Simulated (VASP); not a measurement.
# GaN in VASP: single point with LDA

Aim: the single point of GaN with LDA.

All numbers are computed with VASP 6.6.1; they aren't measurements. Logs are shortened: lines on timing, memory, paths and dates and some standing lists are left out, and cuts for length are marked.

**1. The cell of the first run**

The cell holds a slab with vacuum, 72 atoms: a = 9.567 Å, b = 10.370 Å, c = 21.944 Å, α = 90.00°, β = 90.00°, γ = 90.00°.

**2. Single point, LDA**

INCAR

```
ALGO = Normal
EDIFF = 1E-6
ENCUT = 520
GGA_COMPAT = F
ISIF = 2
ISMEAR = 0
LASPH = T
LCHARG = F
LREAL = Auto
LWAVE = F
NBANDS = 366
NELM = 120
NELMDL = -8
PREC = Accurate
SIGMA = 0.03
```

KPOINTS

```
k-points
0
Gamma
  1 1 1
```

POSCAR

```
GaN
1.0
    9.5670000000      0.0000000000      0.0000000000
    0.0000000000     10.3700000000      0.0000000000
    0.0000000000      0.0000000000     21.9440950296
Ga N
36 36
Direct
    0.1666666700      0.0000000000      0.1139258600
    0.0000000000      0.2500000000      0.1558772400
    0.0000020800      0.0062096500      0.2415676000
    0.1666682800      0.2570500500      0.2812766700
    0.1666769900      0.0041944700      0.3711771700
    0.0000083200      0.2710041200      0.3973162500
    0.1666666700      0.5000000000      0.1139258600
    0.0000000000      0.7500000000      0.1558772400
    0.0000050500      0.5062103500      0.2415629700
    0.1666629900      0.7570261100      0.2812818000
    0.1666563700      0.5041975500      0.3711939400
   -0.0000058200      0.7710942700      0.3973355800
    0.5000000000      0.0000000000      0.1139258600
    0.3333333300      0.2500000000      0.1558772400
    0.3333362100      0.0062093400      0.2415680900
    0.5000031000      0.2570341000      0.2812759700
    0.5000143500      0.0042007300      0.3711919300
    0.3333378900      0.2710411300      0.3973158500
    0.5000000000      0.5000000000      0.1139258600
    0.3333333300      0.7500000000      0.1558772400
    0.3333346700      0.5062144700      0.2415636400
    0.5000014700      0.7570449700      0.2812751100
    0.4999987500      0.5041952400      0.3711765600
    0.3333376000      0.7710542700      0.3973232000
    0.8333333300      0.0000000000      0.1139258600
    0.6666666700      0.2500000000      0.1558772400
    0.6666724600      0.0062096900      0.2415683400
    0.8333347800      0.2570426800      0.2812762500
    0.8333220600      0.0041984200      0.3711856000
    0.6666753300      0.2710839100      0.3973208400
    0.8333333300      0.5000000000      0.1139258600
    0.6666666700      0.7500000000      0.1558772400
    0.6666735700      0.5062148400      0.2415614400
    0.8333388600      0.7570345200      0.2812790400
    0.8333570300      0.5041925700      0.3711823500
    0.6666670100      0.7710162700      0.3973224600
    0.1666666700      0.1885000000      0.1139258600
    0.0000000000      0.4385000000      0.1558772400
    0.0000022600      0.1933114000      0.2426857000
    0.1666707700      0.4445952700      0.2822241900
    0.1666783300      0.1918399000      0.3686484100
    0.0000059300      0.4451968500      0.4085408100
    0.1666666700      0.6885000000      0.1139258600
    0.0000000000      0.9385000000      0.1558772400
    0.0000001000      0.6933106800      0.2426833900
    0.1666680900      0.9445738300      0.2822207400
    0.1666500800      0.6918598700      0.3686715200
    0.0000031200      0.9452982700      0.4085588800
    0.5000000000      0.1885000000      0.1139258600
    0.3333333300      0.4385000000      0.1558772400
    0.3333340900      0.1933123800      0.2426851700
    0.5000069200      0.4445815200      0.2822164200
    0.5000158500      0.1918594800      0.3686607800
    0.3333356600      0.4452342300      0.4085326700
    0.5000000000      0.6885000000      0.1139258600
    0.3333333300      0.9385000000      0.1558772400
    0.3333324500      0.6933128900      0.2426851400
    0.5000052500      0.9445877000      0.2822205100
    0.4999907200      0.6918450200      0.3686541200
    0.3333456500      0.9452513100      0.4085453200
    0.8333333300      0.1885000000      0.1139258600
    0.6666666700      0.4385000000      0.1558772400
    0.6666705700      0.1933134100      0.2426822800
    0.8333361000      0.4445891800      0.2822203800
    0.8333195600      0.1918519300      0.3686543100
    0.6666746700      0.4452772600      0.4085421900
    0.8333333300      0.6885000000      0.1139258600
    0.6666666700      0.9385000000      0.1558772400
    0.6666682200      0.6933112000      0.2426850600
    0.8333393800      0.9445802700      0.2822199700
    0.8333543000      0.6918475400      0.3686635000
    0.6666706800      0.9452123200      0.4085393600
```

Potentials or basis: VASP PAW LDA potentials, release 64 (Ga_d, N).

The run is started by

```
> cat potpaw_LDA.64/Ga_d/POTCAR potpaw_LDA.64/N/POTCAR > POTCAR
> mpirun -np 1 vasp_gam > vasp.out
```

OUTCAR:

```text
EDIFF = 1E-6
   ENCUT = 520
   ISIF = 2
   ISMEAR = 0
   LASPH = T
   LREAL = Auto
   NELM = 120
   NELMDL = -8
   PREC = Accurate

 ion  position               nearest neighbor table
   1  0.167  0.000  0.114-  56 1.95  44 1.95  37 1.95
   2  0.000  0.250  0.156-  37 1.95  61 1.95  38 1.95  39 1.99
   3  0.000  0.006  0.242-  70 1.94  46 1.94  39 1.94  44 2.01
   4  0.167  0.257  0.281-  51 1.92  39 1.92  40 1.94  41 2.03
   5  0.167  0.004  0.371-  60 1.89  48 1.89  41 1.95  46 2.05
   6  0.000  0.271  0.397-  42 1.82  41 1.90  65 1.90
   7  0.167  0.500  0.114-  50 1.95  38 1.95  43 1.95
   8  0.000  0.750  0.156-  43 1.95  67 1.95  44 1.95  45 1.99
   9  0.000  0.506  0.242-  40 1.94  64 1.94  45 1.94  38 2.01
  10  0.167  0.757  0.281-  45 1.92  57 1.92  46 1.94  47 2.03
  11  0.167  0.504  0.371-  42 1.89  54 1.89  47 1.95  40 2.05
  12  1.000  0.771  0.397-  48 1.82  71 1.90  47 1.90
  13  0.500  0.000  0.114-  56 1.95  68 1.95  49 1.95
  14  0.333  0.250  0.156-  37 1.95  49 1.95  50 1.95  51 1.99
  15  0.333  0.006  0.242-  58 1.94  46 1.94  51 1.94  56 2.01
  16  0.500  0.257  0.281-  51 1.92  63 1.92  52 1.94  53 2.03
  17  0.500  0.004  0.371-  72 1.89  60 1.89  53 1.95  58 2.05
[... 41 lines left out ...]
  59  0.500  0.692  0.369-  24 1.90  36 1.90  23 1.95  22 2.03
  60  0.333  0.945  0.409-  24 1.82  17 1.89   5 1.89
  61  0.833  0.188  0.114-  26 1.95   2 1.95  25 1.95
  62  0.667  0.438  0.156-  31 1.95  19 1.95  26 1.95  33 2.01
  63  0.667  0.193  0.243-  16 1.92  28 1.92  27 1.94  26 1.99
  64  0.833  0.445  0.282-  33 1.94   9 1.94  28 1.94  35 2.05
  65  0.833  0.192  0.369-   6 1.90  30 1.90  29 1.95  28 2.03
  66  0.667  0.445  0.409-  30 1.82  35 1.89  23 1.89
  67  0.833  0.688  0.114-  32 1.95   8 1.95  31 1.95
  68  0.667  0.938  0.156-  25 1.95  13 1.95  32 1.95  27 2.01
  69  0.667  0.693  0.243-  22 1.92  34 1.92  33 1.94  32 1.99
  70  0.833  0.945  0.282-   3 1.94  27 1.94  34 1.94  29 2.05
  71  0.833  0.692  0.369-  36 1.90  12 1.90  35 1.95  34 2.03
  72  0.667  0.945  0.409-  36 1.82  17 1.89  29 1.89

  LATTYP: Found a simple orthorhombic cell.
 ALAT       =     9.5670000000
 B/A-ratio  =     1.0839343577
 C/A-ratio  =     2.2937279220

  Lattice vectors:

 A1 = (   9.5670000000,   0.0000000000,   0.0000000000)
 A2 = (   0.0000000000,  10.3700000000,   0.0000000000)
 A3 = (   0.0000000000,   0.0000000000,  21.9440950296)

Analysis of symmetry for initial positions (statically):
=====================================================================
 Subroutine PRICEL returns:
 Original cell was already a primitive cell.

 Routine SETGRP: Setting up the symmetry group for a
 simple orthorhombic supercell.

 Subroutine GETGRP returns: Found  1 space group operations
 (whereof  1 operations were pure point group operations)
 out of a pool of  8 trial point group operations.

The static configuration has the point symmetry C_1 .

Analysis of symmetry for dynamics (positions and initial velocities):
=====================================================================
 Subroutine PRICEL returns:
 Original cell was already a primitive cell.

 Routine SETGRP: Setting up the symmetry group for a
 simple orthorhombic supercell.

 Subroutine GETGRP returns: Found  1 space group operations
 (whereof  1 operations were pure point group operations)
 out of a pool of  8 trial point group operations.

The dynamic configuration has the point symmetry C_1 .

 Subroutine INISYM returns: Found  1 space group operations
 (whereof  1 operations are pure point group operations),
 and found     1 'primitive' translations

----------------------------------------------------------------------------------------

[... 164 lines left out ...]

Automatic generation of k-mesh.
 Grid dimensions read from file:
 generate k-points for:    1    1    1

 Generating k-lattice:

  Cartesian coordinates                     Fractional coordinates (reciprocal lattice)
     0.104525975  0.000000000  0.000000000     1.000000000  0.000000000  0.000000000
     0.000000000  0.096432015  0.000000000     0.000000000  1.000000000  0.000000000
     0.000000000  0.000000000  0.045570346     0.000000000  0.000000000  1.000000000

  Length of vectors
     0.104525975  0.096432015  0.045570346

  Shift w.r.t. Gamma in fractional coordinates (k-lattice)
     0.000000000  0.000000000  0.000000000

 Subroutine IBZKPT returns following result:
 ===========================================

 Found      1 irreducible k-points:

 Following reciprocal coordinates:
            Coordinates               Weight
  0.000000  0.000000  0.000000      1.000000
   k-points           NKPTS =      1   k-points in BZ     NKDIM =      1   number of bands    NBANDS=    366
   number of dos      NEDOS =    301   number of ions     NIONS =     72
   total plane-waves  NPLWV = 967680
   dimension x,y,z NGX =    72 NGY =   80 NGZ =  168
   dimension x,y,z NGXF=   144 NGYF=  160 NGZF=  336
   ions per type =              36  36
   NGX,Y,Z   is equivalent  to a cutoff of  12.51, 12.83, 12.73 a.u.
   NGXF,Y,Z  is equivalent  to a cutoff of  25.02, 25.65, 25.45 a.u.
 SYSTEM =  unknown system
   PREC   = accura    normal or accurate (medium, high low for compatibility)
   ISTART =      0    job   : 0-new  1-cont  2-samecut
   ICHARG =      2    charge: 1-file 2-atom 10-const
   ISPIN  =      1    spin polarized calculation?
   LNONCOLLINEAR =      F non collinear calculations
   LSORBIT =      F    spin-orbit coupling
   LASPH  =      T    aspherical Exc in radial PAW
   ENCUT  =  520.0 eV  38.22 Ry    6.18 a.u.  17.79 19.28 40.80*2*pi/ulx,y,z
   NELM   =    120;   NELMIN=  2; NELMDL= -8     # of ELM steps
   EDIFF  = 0.1E-05   stopping-criterion for ELM
   LREAL  =      T    real-space projection
   EDIFFG = 0.1E-04   stopping-criterion for IOM
   NSW    =      0    number of steps for IOM
   IBRION =     -1    ionic relax: 0-MD 1-quasi-New 2-CG
   NFREE  =      0    steps in history (QN), initial steepest desc. (CG)
   ISIF   =      2    stress and relaxation
   ISYM   =      2    0-nonsym 1-usesym 2-fastsym
   POTIM  = 0.5000    time-step for ionic-motion
   TEBEG  =    0.0;   TEEND  =   0.0 temperature during run
   PSTRESS=    0.0 pullay stress
   NELECT =     648.0000    total number of electrons
   NUPDOWN=      -1.0000    fix difference up-down
   EMIN   =  10.00;   EMAX   =-10.00  energy-range for DOS
   EFERMI =   0.00;   METHOD = LEGACY
   ISMEAR =     0;   SIGMA  =   0.03  broadening in eV -4-tet -1-fermi 0-gaus
   EFERMI_NEDOS =   21; number of points for ismear=-14 and -15
   IALGO  =     38    algorithm
   IMIX   =      4    mixing-type and parameters
     AMIX     =   0.40;   BMIX     =  1.00
     AMIX_MAG =   1.60;   BMIX_MAG =  1.00
  volume/ion in A,a.u.               =      30.24       204.05
  Fermi-wavevector in a.u.,A,eV,Ry     =   1.093056  2.065576 16.255853  1.194772
  Thomas-Fermi vector in A             =   2.229334
   LORBIT       =      0    0 simple, 1 ext, 2 COOP (PROOUT), +10 PAW based schemes
   GGA     = CA    functional components
   LHFCALC =     F    Hartree Fock is set to
   AEXX    =    0.0000 exact exchange contribution
   IVDW    =     0    specifies the selected vdW correction
   LEPSILON=     F    determine dielectric tensor
   LRPA    =     F    only Hartree local field effects (RPA)
 non-spin polarized calculation
 Gauss-broadening in eV      SIGMA  =   0.03
  energy-cutoff  :      520.00
  volume of cell :     2177.07
 maximum number of plane-waves:     29305
 NGX is ok and might be reduce to    70
   NGX = 35   NGY = 39   NGZ = 81

 number of electron     648.0000054 magnetization

 Free energy of the ion-electron system (eV)
  ---------------------------------------------------
  ext. energy  EPLUGINS =         0.00000000
  ---------------------------------------------------
  free energy    TOTEN  =      -472.89647311 eV

  energy without entropy =     -472.89647311  energy(sigma->0) =     -472.89647311

 E-fermi :  -1.1672     XC(G=0):  -5.2906

 val. band max:       -1.3186097577   @ k =   0.0000   0.0000   0.0000
 cond. band min:      -0.6283665943   @ k =   0.0000   0.0000   0.0000
 fundamental gap:      0.6902431634
 Fermi energy:        -1.1671869961

 k-point     1 :       0.0000    0.0000    0.0000
  band No.  band energies     occupation
      1     -17.5850      2.00000
      2     -17.3271      2.00000
      3     -17.1984      2.00000
      4     -17.1827      2.00000
      5     -17.1826      2.00000
      6     -17.1057      2.00000
[... 328 lines left out ...]
    335       1.5343      0.00000
    336       1.5344      0.00000
 [bands above 336 left out]

------------------------ aborting loop because EDIFF is reached ----------------------------------------

  FORCE on cell =-STRESS in cart. coord.  units (eV):
  Direction    XX          YY          ZZ          XY          YZ          ZX
  --------------------------------------------------------------------------------------
  -------------------------------------------------------------------------------------
  Total      -17.0055173    -44.3045539    -41.1197131     -0.0007680     -7.6359387     -0.0047805
  in kB      -12.5149242    -32.6051907    -30.2613607     -0.0005652     -5.6195405     -0.0035182
  external PRESSURE =     -25.1271586 kB  Pullay stress =       0.0000000 kB

 VOLUME and BASIS-vectors are now :
 -----------------------------------------------------------------------------
  energy-cutoff  :      520.00
  volume of cell :     2177.07
      direct lattice vectors                 reciprocal lattice vectors
     9.567000000  0.000000000  0.000000000     0.104525975  0.000000000  0.000000000
     0.000000000 10.370000000  0.000000000     0.000000000  0.096432015  0.000000000
     0.000000000  0.000000000 21.944095030     0.000000000  0.000000000  0.045570346

 POSITION                                       TOTAL-FORCE (eV/Angst)
 -----------------------------------------------------------------------------------
      1.59450      0.00000      2.50000         0.000007      2.017872      1.964893
      0.00000      2.59250      3.42058        -0.000014     -0.946064     -1.279480
      0.00002      0.06439      5.30098         0.000332      0.008483      0.003031
      1.59452      2.66561      6.17236         0.000228      0.003856      0.001778
      1.59460      0.04350      8.14515         0.000366     -0.008755      0.083558
      0.00008      2.81031      8.71875        -0.000625      0.159293     -0.274660
[... 64 lines left out ...]
      7.97270      7.17446      8.08999        -0.000086      0.078379     -0.022581
      6.37804      9.80185      8.96503         0.000187     -0.216999     -0.518532
 -----------------------------------------------------------------------------------
    total drift:                               -0.000412     -0.010122     -0.009200

  FREE ENERGIE OF THE ION-ELECTRON SYSTEM (eV)
  ---------------------------------------------------
  free  energy   TOTEN  =      -472.8964731121 eV

  energy  without entropy=     -472.8964731121  energy(sigma->0) =     -472.89647311
```

Wall time 81 min (1 thread of Intel Xeon 8259CL, shared host); peak memory 1.2 GiB.

What came out:

| Quantity | Value |
| --- | --- |
| Free energy | -472.8965 eV |
| Largest force | 2.817 eV/Å |
| Band gap on the k mesh | 0.69 eV |

Forces in eV/Å, atoms in the order of the input:
```
Ga   0.000  2.018  1.965
Ga   0.000 -0.946 -1.279
Ga   0.000  0.008  0.003
Ga   0.000  0.004  0.002
Ga   0.000 -0.009  0.084
Ga  -0.001  0.159 -0.275
Ga   0.000  2.018  1.965
Ga   0.000 -0.946 -1.280
Ga   0.000  0.008  0.004
Ga   0.000  0.004  0.003
Ga   0.001 -0.008  0.082
Ga   0.001  0.156 -0.276
Ga   0.000  2.018  1.965
Ga   0.000 -0.946 -1.279
Ga   0.000  0.009  0.003
Ga   0.000  0.005  0.002
Ga   0.000 -0.008  0.081
Ga   0.000  0.157 -0.275
Ga   0.000  2.018  1.965
Ga   0.000 -0.946 -1.279
Ga   0.000  0.008  0.005
Ga   0.000  0.004  0.003
Ga   0.000 -0.008  0.082
Ga  -0.001  0.157 -0.275
Ga   0.000  2.018  1.965
Ga   0.000 -0.946 -1.280
Ga   0.000  0.009  0.003
Ga   0.000  0.004  0.002
Ga   0.001 -0.008  0.082
Ga  -0.001  0.155 -0.275
Ga   0.000  2.018  1.965
Ga   0.000 -0.946 -1.280
Ga  -0.001  0.008  0.005
Ga   0.000  0.004  0.003
Ga   0.000 -0.008  0.083
Ga   0.000  0.158 -0.276
N    0.000 -0.751  0.860
N    0.000 -0.305 -0.780
N    0.000 -0.006  0.003
N    0.000 -0.031 -0.043
N    0.000  0.077 -0.022
N   -0.001 -0.216 -0.519
N    0.000 -0.751  0.860
N    0.000 -0.305 -0.779
N    0.000 -0.006  0.004
N    0.000 -0.030 -0.042
N    0.001  0.078 -0.023
N    0.000 -0.220 -0.520
N    0.000 -0.751  0.860
N    0.000 -0.305 -0.780
N    0.000 -0.006  0.003
N    0.000 -0.030 -0.042
N    0.000  0.077 -0.023
N    0.000 -0.217 -0.518
N    0.000 -0.751  0.861
N    0.000 -0.305 -0.779
N    0.000 -0.006  0.004
N    0.000 -0.030 -0.041
N    0.001  0.078 -0.022
N   -0.001 -0.218 -0.519
N    0.000 -0.751  0.860
N    0.000 -0.305 -0.780
N    0.000 -0.007  0.004
N    0.000 -0.031 -0.042
N    0.000  0.077 -0.022
N    0.000 -0.218 -0.519
N    0.000 -0.751  0.860
N    0.000 -0.305 -0.779
N    0.000 -0.006  0.004
N    0.000 -0.031 -0.041
N    0.000  0.078 -0.023
N    0.000 -0.217 -0.519
```

Levels at points of the mesh, in eV from the valence-band top:
```
           k point  band 322  band 323  band 324  band 325  band 326  band 327
(0.00, 0.00, 0.00)     -0.24     -0.24      0.00      0.69      1.43      1.77
```

Caveat: the k points lie up to 0.66 Å⁻¹ apart; there is no dipole correction, which matters where the two faces differ; semilocal functionals underestimate gaps, and a narrow one can read as zero.
